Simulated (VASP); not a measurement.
# Fe: single point with LDA

The system is Fe.

```
Fe
1.0
     1.66537   -1.69100    0.00000
     1.66537    1.69100    0.00000
     0.00000    0.00000    3.63397
Fe
2
Direct
  0.50000 0.50000 0.50000
  0.00000 0.00000 0.00000
```

```yaml
Program: VASP 6.6.1
Task: single point
Functional: LDA
Potentials_or_basis: VASP PAW LDA potentials, release 64 (Fe)
Cutoff: 600 eV
k_mesh: 13 × 13 × 9
Occupations: fermi-dirac, width 0.08 eV
Spin: collinear spin, antiferromagnetic start
Starting_moments: "[-3.0, 3.0] μB"
```

```
Pressure                                              : -12.3 GPa
Band gap on the k mesh                                : zero (filled and empty bands overlap)
Net moment                                            : 0.00 μB per cell
Site moments                                          : Fe -1.06, +1.06 μB
Valence electrons inside the program's atomic spheres : Fe 7.51
```

Stress tensor (GPa, compression positive):
```
 -6.75   0.00   0.00
  0.00  -8.87   0.00
  0.00   0.00 -21.24
```

Levels at points of the mesh, in eV from the Fermi level:
Spin up:
```csv
k point,band 5,band 6,band 7,band 8,band 9,band 10,band 11,band 12
"(0.00, 0.00, 0.00)",-1.62,-1.52,-0.56,-0.17,1.21,1.27,1.30,1.89
```
Spin down:
```
           k point  band 5  band 6  band 7  band 8  band 9  band 10  band 11  band 12
(0.00, 0.00, 0.00)   -1.62   -1.52   -0.56   -0.17    1.21     1.27     1.30     1.89
```

It took 6.4 min on 1 thread of Oxide Virtual Turin-like Processor, with other jobs on the host, peak memory 0.23 GiB.

Caveat: the stress differs along the axes, from -21 to -7 GPa; the antiferromagnetic order is the one typed at the start, and another may lie lower.
